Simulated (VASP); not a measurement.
# Cd2S (P4/mmm) in VASP: relaxation of cell and atoms with PBE

Aim: the relaxation of cell and atoms of Cd2S with PBE.

Program: VASP 6.6.1. These are calculated values, not measurements. Logs are shortened: lines on timing, memory, paths and dates and some standing lists are left out, and cuts for length are marked.

## (1) The cell of the first run

It takes space group P4/mmm (No. 123, tetragonal). The conventional cell has a = 3.883 Å, b = 3.883 Å, c = 5.032 Å, α = 90.00°, β = 90.00°, γ = 90.00°. Within 3.3 Å of Cd (site symmetry 4/mmm) lie 2 Cd at 2.52 Å. Cd (site symmetry 4/mmm) has 2 Cd at 2.52 Å and 4 S at 2.75 Å within 3.3 Å. S (site symmetry 4/mmm) has 12 Cd at 2.75 to 3.72 Å and 4 S at 3.88 Å within 3.9 Å.

The cell was generated, and may not be a known phase.

## (2) Relaxation of cell and atoms, PBE

Input file INCAR:

```
SYSTEM = Cd2S
ALGO     = Normal         ! electronic algorithm
EDIFF    = 1E-7           ! SCF threshold, eV
EDIFFG   = -0.08          ! ionic threshold
ENCUT    = 500            ! plane-wave cutoff, eV
GGA      = PE             ! functional
GGA_COMPAT= .FALSE.      
IBRION   = 2              ! ionic algorithm
ISIF     = 3              ! what is computed and relaxed
ISMEAR   = 0              ! smearing method
LASPH    = .TRUE.         ! aspherical terms in the spheres
LCHARG   = .FALSE.        ! write CHGCAR
LREAL    = .FALSE.        ! projectors in reciprocal space
LWAVE    = .FALSE.        ! write WAVECAR
NELM     = 120            ! most SCF steps
NELMIN   = 4            
NSW      = 36             ! ionic steps
PREC     = Accurate       ! precision mode
SIGMA    = 0.2            ! smearing width, eV
```

Input file KPOINTS:

```
k-points
0
G
  5 5 4
  0 0 0
```

Input file POSCAR:

```
Cd2S
1.0
    3.8832718100      0.0000000000      0.0000000000
    0.0000000000      3.8832718100      0.0000000000
    0.0000000000      0.0000000000      5.0318616100
Cd S
2 1
Direct
    0.5000000000      0.5000000000      0.5000000000
    0.5000000000      0.5000000000      0.0000000000
    0.0000000000      0.0000000000      0.0000000000
```

Potentials or basis: VASP PAW PBE potentials, release 64 (Cd, S).

Run with:

```bash
cat potpaw_PBE.64/Cd/POTCAR potpaw_PBE.64/S/POTCAR > POTCAR
mpirun -np 1 vasp_std > vasp.out
```

OUTCAR:

```text
SYSTEM = Cd2S
   EDIFF = 1E-7
   EDIFFG = -0.08
   ENCUT = 500
   GGA = PE
   IBRION = 2
   ISIF = 3
   ISMEAR = 0
   LASPH = .TRUE.
   LREAL = .FALSE.
   NELM = 120
   NELMIN = 4
   NSW = 36
   PREC = Accurate

 ion  position               nearest neighbor table
   1  0.500  0.500  0.500-   2 2.52   2 2.52
   2  0.500  0.500  0.000-   1 2.52   1 2.52   3 2.75   3 2.75   3 2.75   3 2.75
   3  0.000  0.000  0.000-   2 2.75   2 2.75   2 2.75   2 2.75

  LATTYP: Found a simple tetragonal cell.
 ALAT       =     3.8832718100
 C/A-ratio  =     1.2957788834

  Lattice vectors:

 A1 = (   3.8832718100,   0.0000000000,   0.0000000000)
 A2 = (   0.0000000000,   3.8832718100,   0.0000000000)
 A3 = (   0.0000000000,   0.0000000000,   5.0318616100)

Analysis of symmetry for initial positions (statically):
=====================================================================
 Subroutine PRICEL returns:
 Original cell was already a primitive cell.

 Routine SETGRP: Setting up the symmetry group for a
 simple tetragonal supercell.

 Subroutine GETGRP returns: Found 16 space group operations
 (whereof 16 operations were pure point group operations)
 out of a pool of 16 trial point group operations.

The static configuration has the point symmetry D_4h.

Analysis of symmetry for dynamics (positions and initial velocities):
=====================================================================
 Subroutine PRICEL returns:
 Original cell was already a primitive cell.

 Routine SETGRP: Setting up the symmetry group for a
 simple tetragonal supercell.

 Subroutine GETGRP returns: Found 16 space group operations
 (whereof 16 operations were pure point group operations)
 out of a pool of 16 trial point group operations.

The dynamic configuration has the point symmetry D_4h.

 Subroutine INISYM returns: Found 16 space group operations
 (whereof 16 operations are pure point group operations),
 and found     1 'primitive' translations

----------------------------------------------------------------------------------------

                                     Primitive cell

  volume of cell :      75.8795

  direct lattice vectors                    reciprocal lattice vectors
     3.883271810  0.000000000  0.000000000     0.257514809  0.000000000  0.000000000
     0.000000000  3.883271810  0.000000000     0.000000000  0.257514809  0.000000000
     0.000000000  0.000000000  5.031861610     0.000000000  0.000000000  0.198733605

  length of vectors
     3.883271810  3.883271810  5.031861610     0.257514809  0.257514809  0.198733605

  position of ions in fractional coordinates (direct lattice)
     0.500000000  0.500000000  0.500000000
     0.500000000  0.500000000  0.000000000
     0.000000000  0.000000000  0.000000000

  ion indices of the primitive-cell ions
   primitive index   ion index
                 1           1
                 2           2
                 3           3

----------------------------------------------------------------------------------------

 KPOINTS: k-points

Automatic generation of k-mesh.
 Grid dimensions read from file:
 generate k-points for:    5    5    4

 Generating k-lattice:

  Cartesian coordinates                     Fractional coordinates (reciprocal lattice)
     0.051502962  0.000000000  0.000000000     0.200000000  0.000000000  0.000000000
     0.000000000  0.051502962  0.000000000     0.000000000  0.200000000  0.000000000
     0.000000000  0.000000000  0.049683401     0.000000000  0.000000000  0.250000000

  Length of vectors
     0.051502962  0.051502962  0.049683401

  Shift w.r.t. Gamma in fractional coordinates (k-lattice)
     0.000000000  0.000000000  0.000000000

 Subroutine IBZKPT returns following result:
 ===========================================

 Found     18 irreducible k-points:

 Following reciprocal coordinates:
            Coordinates               Weight
  0.000000  0.000000  0.000000      1.000000
  0.200000  0.000000  0.000000      4.000000
  0.400000  0.000000  0.000000      4.000000
  0.200000  0.200000  0.000000      4.000000
  0.400000  0.200000  0.000000      8.000000
  0.400000  0.400000  0.000000      4.000000
[... 10 lines left out ...]
  0.400000  0.200000  0.500000      8.000000
  0.400000  0.400000  0.500000      4.000000
   k-points           NKPTS =     18   k-points in BZ     NKDIM =     18   number of bands    NBANDS=     19
   number of dos      NEDOS =    301   number of ions     NIONS =      3
   total plane-waves  NPLWV =  31360
   dimension x,y,z NGX =    28 NGY =   28 NGZ =   40
   dimension x,y,z NGXF=    56 NGYF=   56 NGZF=   80
   ions per type =               2   1
   NGX,Y,Z   is equivalent  to a cutoff of  11.99, 11.99, 13.22 a.u.
   NGXF,Y,Z  is equivalent  to a cutoff of  23.97, 23.97, 26.43 a.u.
 SYSTEM =  Cd2S
   PREC   = accura    normal or accurate (medium, high low for compatibility)
   ISTART =      0    job   : 0-new  1-cont  2-samecut
   ICHARG =      2    charge: 1-file 2-atom 10-const
   ISPIN  =      1    spin polarized calculation?
   LNONCOLLINEAR =      F non collinear calculations
   LSORBIT =      F    spin-orbit coupling
   LASPH  =      T    aspherical Exc in radial PAW
   ENCUT  =  500.0 eV  36.75 Ry    6.06 a.u.   7.08  7.08  9.17*2*pi/ulx,y,z
   NELM   =    120;   NELMIN=  4; NELMDL= -5     # of ELM steps
   EDIFF  = 0.1E-06   stopping-criterion for ELM
   LREAL  =      F    real-space projection
   EDIFFG = -.8E-01   stopping-criterion for IOM
   NSW    =     36    number of steps for IOM
   IBRION =      2    ionic relax: 0-MD 1-quasi-New 2-CG
   NFREE  =      1    steps in history (QN), initial steepest desc. (CG)
   ISIF   =      3    stress and relaxation
   ISYM   =      2    0-nonsym 1-usesym 2-fastsym
   POTIM  = 0.5000    time-step for ionic-motion
   TEBEG  =    0.0;   TEEND  =   0.0 temperature during run
   PSTRESS=    0.0 pullay stress
   NELECT =      30.0000    total number of electrons
   NUPDOWN=      -1.0000    fix difference up-down
   EMIN   =  10.00;   EMAX   =-10.00  energy-range for DOS
   EFERMI =   0.00;   METHOD = LEGACY
   ISMEAR =     0;   SIGMA  =   0.20  broadening in eV -4-tet -1-fermi 0-gaus
   EFERMI_NEDOS =   21; number of points for ismear=-14 and -15
   IALGO  =     38    algorithm
   IMIX   =      4    mixing-type and parameters
     AMIX     =   0.40;   BMIX     =  1.00
     AMIX_MAG =   1.60;   BMIX_MAG =  1.00
  volume/ion in A,a.u.               =      25.29       170.69
  Fermi-wavevector in a.u.,A,eV,Ry     =   1.201546  2.270593 19.642913  1.443713
  Thomas-Fermi vector in A             =   2.337352
   LORBIT       =      0    0 simple, 1 ext, 2 COOP (PROOUT), +10 PAW based schemes
   GGA     = PE    functional components
   LHFCALC =     F    Hartree Fock is set to
   AEXX    =    0.0000 exact exchange contribution
   IVDW    =     0    specifies the selected vdW correction
   LEPSILON=     F    determine dielectric tensor
   LRPA    =     F    only Hartree local field effects (RPA)
 conjugate gradient relaxation of ions
 non-spin polarized calculation
 Gauss-broadening in eV      SIGMA  =   0.20
  energy-cutoff  :      500.00
  volume of cell :       75.88
 maximum number of plane-waves:      1942
   NGX = 15   NGY = 15   NGZ = 19

--------------------------------------- Ionic step        1  -------------------------------------------

 number of electron      30.0000005 magnetization

 Free energy of the ion-electron system (eV)
  ---------------------------------------------------
  ext. energy  EPLUGINS =         0.00000000
  ---------------------------------------------------
  free energy    TOTEN  =        -4.99858388 eV

  energy without entropy =       -4.97500544  energy(sigma->0) =       -4.98679466

------------------------ aborting loop because EDIFF is reached ----------------------------------------

  FORCE on cell =-STRESS in cart. coord.  units (eV):
  Direction    XX          YY          ZZ          XY          YZ          ZX
  --------------------------------------------------------------------------------------
  -------------------------------------------------------------------------------------
  Total       -0.6268074     -0.6268074      9.9882642      0.0000000     -0.0000000     -0.0000000
  in kB      -13.2348920    -13.2348920    210.8998813      0.0000000     -0.0000000     -0.0000000
  external PRESSURE =      61.4766991 kB  Pullay stress =       0.0000000 kB

 VOLUME and BASIS-vectors are now :
 -----------------------------------------------------------------------------
  energy-cutoff  :      500.00
  volume of cell :       75.88
      direct lattice vectors                 reciprocal lattice vectors
     3.883271810  0.000000000  0.000000000     0.257514809  0.000000000  0.000000000
     0.000000000  3.883271810  0.000000000     0.000000000  0.257514809  0.000000000
     0.000000000  0.000000000  5.031861610     0.000000000  0.000000000  0.198733605

 POSITION                                       TOTAL-FORCE (eV/Angst)
 -----------------------------------------------------------------------------------
      1.94164      1.94164      2.51593         0.000000      0.000000      0.000000
      1.94164      1.94164      0.00000         0.000000      0.000000      0.000000
      0.00000      0.00000      0.00000         0.000000      0.000000      0.000000
 -----------------------------------------------------------------------------------
    total drift:                                0.000000      0.000000      0.000000

  FREE ENERGIE OF THE ION-ELECTRON SYSTEM (eV)
  ---------------------------------------------------
  free  energy   TOTEN  =        -4.9985838833 eV
[... 91 lines left out ...]
 VOLUME and BASIS-vectors are now :
 -----------------------------------------------------------------------------
  energy-cutoff  :      500.00
  volume of cell :       89.00
      direct lattice vectors                 reciprocal lattice vectors
     3.833678759  0.000000000 -0.000000000     0.260846060  0.000000000 -0.000000000
     0.000000000  3.833678759  0.000000000     0.000000000  0.260846060  0.000000000
     0.000000000 -0.000000000  6.055879772     0.000000000  0.000000000  0.165128774

 POSITION                                       TOTAL-FORCE (eV/Angst)
 -----------------------------------------------------------------------------------
      1.91684      1.91684      3.02794         0.000000     -0.000000      0.000000
      1.91684      1.91684     -0.00000        -0.000000      0.000000      0.000000
      0.00000      0.00000      0.00000        -0.000000      0.000000      0.000000
 -----------------------------------------------------------------------------------
    total drift:                                0.000000      0.000000      0.000000

  FREE ENERGIE OF THE ION-ELECTRON SYSTEM (eV)
  ---------------------------------------------------
  free  energy   TOTEN  =        -5.6739470731 eV

  energy  without entropy=       -5.6532712848  energy(sigma->0) =       -5.66360918

--------------------------------------- Ionic step        5  -------------------------------------------

 number of electron      30.0000017 magnetization

 Free energy of the ion-electron system (eV)
  ---------------------------------------------------
  ext. energy  EPLUGINS =         0.00000000
  ---------------------------------------------------
  free energy    TOTEN  =        -5.71995051 eV

  energy without entropy =       -5.70160197  energy(sigma->0) =       -5.71077624

 E-fermi :   0.8654     XC(G=0):  -8.9805

 val. band max:        0.7789816454   @ k =   0.4000   0.4000   0.5000
 cond. band min:       1.4512015913   @ k =   0.4000   0.4000   0.2500
 fundamental gap:      0.6722199459
 Fermi energy:         0.8653739548

 k-point     1 :       0.0000    0.0000    0.0000
  band No.  band energies     occupation
      1     -11.6952      2.00000
      2      -7.6040      2.00000
      3      -7.3399      2.00000
      4      -7.2080      2.00000
      5      -7.2080      2.00000
      6      -7.1656      2.00000
[... 11 lines left out ...]
     18       7.8745      0.00000
     19       8.3480      0.00000

 k-point     2 :       0.2000    0.0000    0.0000
  band No.  band energies     occupation
      1     -11.4575      2.00000
      2      -7.6179      2.00000
      3      -7.3059      2.00000
      4      -7.2967      2.00000
      5      -7.2828      2.00000
      6      -7.2013      2.00000
[... 376 lines left out ...]
 VOLUME and BASIS-vectors are now :
 -----------------------------------------------------------------------------
  energy-cutoff  :      500.00
  volume of cell :       84.72
      direct lattice vectors                 reciprocal lattice vectors
     3.731168027  0.000000000 -0.000000000     0.268012588  0.000000000 -0.000000000
     0.000000000  3.731168027  0.000000000     0.000000000  0.268012588  0.000000000
     0.000000000 -0.000000000  6.085240228     0.000000000  0.000000000  0.164332050

 POSITION                                       TOTAL-FORCE (eV/Angst)
 -----------------------------------------------------------------------------------
      1.86558      1.86558      3.04262         0.000000     -0.000000      0.000000
      1.86558      1.86558      6.08524        -0.000000      0.000000      0.000000
      3.73117     -0.00000      6.08524         0.000000     -0.000000      0.000000
 -----------------------------------------------------------------------------------
    total drift:                                0.000000      0.000000      0.000000

  FREE ENERGIE OF THE ION-ELECTRON SYSTEM (eV)
  ---------------------------------------------------
  free  energy   TOTEN  =        -5.7199505091 eV

  energy  without entropy=       -5.7016019741  energy(sigma->0) =       -5.71077624

 reached required accuracy - stopping structural energy minimisation
```

It took 81 s on 1 thread of Intel Xeon 8481C, shared host; peak memory 0.19 GiB.

What came out:

| Item | Value |
| --- | --- |
| Free energy | -5.7200 eV |
| Relaxed volume | 28.24 Å³/atom |
| Relaxed cell | a = 3.731 Å, b = 3.731 Å, c = 6.085 Å, α = 90.00°, β = 90.00°, γ = 90.00° |
| Space group after relaxing (to 0.1 Å) | P4/mmm (No. 123) |
| Energy gained by relaxing | 240.5 meV/atom |
| Ionic steps | 5 |
| Pressure after relaxing | 0.1 GPa |
| Band gap on the k mesh | zero (bands 15 and 16 overlap by 0.30 eV) |

The path:
| step | energy change (eV) | largest force (eV/Å) | pressure (GPa) | volume (Å³) |
| --- | --- | --- | --- | --- |
| 1 | 0.0000 | 0.0000 | 6.15 | 75.88 |
| 2 | -0.6589 | 0.0000 | -1.28 | 86.30 |
| 3 | -0.6675 | 0.0000 | -1.53 | 87.21 |
| 4 | -0.6754 | 0.0000 | -1.94 | 89.00 |
| 5 | -0.7214 | 0.0000 | 0.05 | 84.72 |

Final structure:
```yaml
crystal:
  lattice:
    - [3.73117, 0.00000, 0.00000]
    - [0.00000, 3.73117, 0.00000]
    - [0.00000, 0.00000, 6.08524]
  atoms:
    - { symbol: Cd, position: [0.50000, 0.50000, 0.50000] }
    - { symbol: Cd, position: [0.50000, 0.50000, 0.00000] }
    - { symbol: S, position: [0.00000, 0.00000, 0.00000] }
```

Caveat: semilocal functionals underestimate gaps, and a narrow one can read as zero; a cell axis changed by over 15 % at a fixed basis, so the end point is rough.

The gap in the log of VASP goes by the Fermi energy; the results here count the filled bands.